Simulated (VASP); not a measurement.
**ZrH: single point with r2SCAN**

The system is ZrH.

```
CELL_PARAMETERS angstrom
3.24279 0.00000 0.00000
0.00000 3.24279 0.00000
0.00000 0.00000 4.94800
ATOMIC_POSITIONS crystal
Zr 0.00000 0.50000 0.00000
Zr 0.50000 0.00000 0.50000
H 0.00000 0.00000 0.75000
H 0.00000 0.00000 0.25000
```

- Program: VASP 6.6.1
- Task: single point
- Functional: r2SCAN
- Potentials or basis: VASP PAW PBE potentials, release 64 (Zr_sv, H)
- Cutoff: 520 eV
- k mesh: 16 × 16 × 12
- Occupations: gaussian, width 0.15 eV
- Spin: no spin polarisation
- Dipole correction: no
- Further INCAR settings: ALGO = Normal; EDIFF = 1e-07; NBANDS = 21

| Item | Value |
| --- | --- |
| Pressure | 1.0 GPa |
| Band gap on the k mesh | zero (bands 13 and 14 overlap by 1.11 eV) |

Stress tensor (GPa, compression positive):
```
0.81 0.00 0.00
0.00 0.81 0.00
0.00 0.00 1.25
```

Levels at points of the mesh, in eV from the Fermi level:
```csv
k point,band 11,band 12,band 13,band 14,band 15,band 16
"(0.00, 0.00, 0.00)",-3.15,-3.12,0.13,0.81,0.81,2.52
"(0.50, 0.00, 0.00)",-2.17,-0.86,-0.61,-0.22,1.87,2.10
"(0.50, 0.50, 0.00)",-3.06,-3.06,-2.03,2.80,4.27,4.60
"(0.00, 0.00, 0.50)",-1.87,-1.87,0.07,0.07,1.99,1.99
"(0.50, 0.00, 0.50)",-2.96,-0.06,0.33,0.37,0.75,1.20
"(0.50, 0.50, 0.50)",-2.08,-2.08,-0.43,-0.43,1.77,1.77
```

It took 8.8 min on 1 thread of Intel(R) Xeon(R) 6975P-C (Granite Rapids) (shared host), peak memory 0.39 GiB.

Caveat: the PAW data sets were made with another functional, which shifts forces and pressure a little.
